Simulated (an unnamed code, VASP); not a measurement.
## One calculation of FeCo3, two programs

Contents of INCAR:

```
PREC = Accurate
ENCUT = 520
EDIFF = 1E-6
ISMEAR = 0
SIGMA = 0.1
LREAL = False
LASPH = True
NELM = 150
ALGO = Normal
ISIF = 2
LWAVE = False
LCHARG = False
ISPIN = 2
MAGMOM = 2.85 1.83 1.83 1.83
LORBIT = 11
LMAXMIX = 4
GGA = PS
NBANDS = 30
```

KPOINTS

```
Automatic mesh
0
Gamma
  10 10 10
```

File POSCAR:

```
FeCo3
1.0
    3.5357026200      0.0000000000      0.0000000000
    0.0000000000      3.5357026200      0.0000000000
    0.0000000000      0.0000000000      3.5357026200
Fe Co
1 3
Direct
    0.0000000000      0.0000000000      0.0000000000
    0.5000000000      0.5000000000      0.0000000000
    0.5000000000      0.0000000000      0.5000000000
    0.0000000000      0.5000000000      0.5000000000
```

Input for the unnamed code:

```yaml
crystal:
  lattice:
    - [3.53570262, 0.0, 0.0]
    - [0.0, 3.53570262, 0.0]
    - [0.0, 0.0, 3.53570262]
  atoms:
    - { symbol: Fe, position: [0.0, 0.0, 0.0], spin: 2.85 }
    - { symbol: Co, position: [0.5, 0.5, 0.0], spin: 1.83 }
    - { symbol: Co, position: [0.5, 0.0, 0.5], spin: 1.83 }
    - { symbol: Co, position: [0.0, 0.5, 0.5], spin: 1.83 }
basis:
  ecutwfc: 420
kpoints:
  mp_grid: { grid: [10, 10, 10] }
hamiltonian:
  xc: pbesol
scf:
  occupations: { method: gaussian, width: 0.1 }
output:
  forces: true
  stress: true
  eigenvalues: true
  populations: true
magnetization:
  spin_polarized: true
```

Alike in both runs: task single point; functional PBEsol; k mesh 10 × 10 × 10; occupations gaussian, width 0.1 eV; collinear spin.

|  | VASP | unnamed code |
| --- | --- | --- |
| version | VASP 6.6.1 | unnamed code |
| potentials or method | VASP PAW PBE potentials, release 64 (Fe, Co) | scalar-relativistic, plane waves, PAW |
| plane-wave cutoff (eV) | 520 | 420 |
| valence electrons in the cell | 35 | 67 |

```tsv
	VASP	unnamed code	unnamed code less VASP
gap on the k mesh at the Fermi level (eV)	none	none	-
pressure (GPa)	-8.5	-8.1	+0.44
net moment per atom (μB)	1.86	1.86	+0.005
size of the moment on the site where the two differ most (μB)	1.62	1.68	+0.060
```

VASP's potentials were made for PBE, not for PBEsol. Site moments also hang on the region over which each program counts them. A gap of «none» marks a metal or a gap that the smearing closes. VASP's potentials hold 35 valence electrons a cell and the unnamed code's 67, so a difference there can come from the potentials and not from the codes.

Time and hardware:

- unnamed code: 12 s of wall time on 1 thread of an Intel Xeon 6975P-C (Granite Rapids), started by `dft run input.yaml --threads 1 --pin off --max-ram 2560MiB --backend cpu --events-out ev --progress --plain --runs-dir out`.

Each run was timed once on a shared host, so it is rough. A time includes anything else that the run computed. The unnamed code was a development build.
